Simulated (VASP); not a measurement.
Wanted: the native input for a VASP 6.6.1 run.

| Property | Result |
| --- | --- |
| Task | single point |
| Functional | PBE |
| Potentials or basis | VASP PAW PBE potentials, release 64 (Sc_sv, As, S) |
| Cutoff | 500 eV |
| k mesh | 6 × 6 × 4 |
| Occupations | gaussian, width 0.1 eV |
| Spin | no spin polarisation |
| Dipole correction | no |
| Further INCAR settings | ALGO = Normal; EDIFF = 1e-06; NBANDS = 18 |

The structure of ScAsS lies in POSCAR:

```
ScAsS
1.0
    4.3034296100      0.0000000000      0.0000000000
   -2.1517148100      3.7268793700      0.0000000000
    0.0000000000      0.0000000000      4.3077906600
Sc As S
1 1 1
Direct
    0.6666666700      0.3333333300      0.0000000000
    0.0000000000      0.0000000000      0.5000000000
    0.3333333300      0.6666666700      0.5000000000
```

The cell was generated, and may not be a known phase.

The input as run:

INCAR

```
SYSTEM = ScAsS
PREC     = Accurate       ! precision mode
ENCUT    = 500            ! plane-wave cutoff, eV
EDIFF    = 1E-6           ! SCF threshold, eV
ISMEAR   = 0              ! smearing method
SIGMA    = 0.1            ! smearing width, eV
LREAL    = .FALSE.        ! projectors in reciprocal space
LASPH    = .TRUE.         ! aspherical terms in the spheres
NELM     = 120            ! most SCF steps
ALGO     = Normal         ! electronic algorithm
ISIF     = 2              ! what is computed and relaxed
LWAVE    = .FALSE.        ! write WAVECAR
LCHARG   = .FALSE.        ! write CHGCAR
GGA      = PE             ! functional
NBANDS   = 18             ! bands
GGA_COMPAT= .FALSE.
```

KPOINTS

```
Automatic mesh
0
G
  6 6 4
  0 0 0
```

Potentials or basis: VASP PAW PBE potentials, release 64 (Sc_sv, As, S).

The run is started by

```sh
$ cat potpaw_PBE.64/Sc_sv/POTCAR potpaw_PBE.64/As/POTCAR potpaw_PBE.64/S/POTCAR > POTCAR
$ mpirun -np 1 vasp_std > vasp.out
```

It gave:

| Item | Value |
| --- | --- |
| Pressure | -4.9 GPa |
| Band gap on the k mesh | zero (bands 11 and 12 overlap by 1.56 eV) |

Caveat: the k points lie up to 0.36 Å⁻¹ apart, too coarse for converged energies and pressures of a metal.

Wall time 23 s on 1 thread of Intel Xeon 8481C (shared host), peak memory 0.19 GiB.
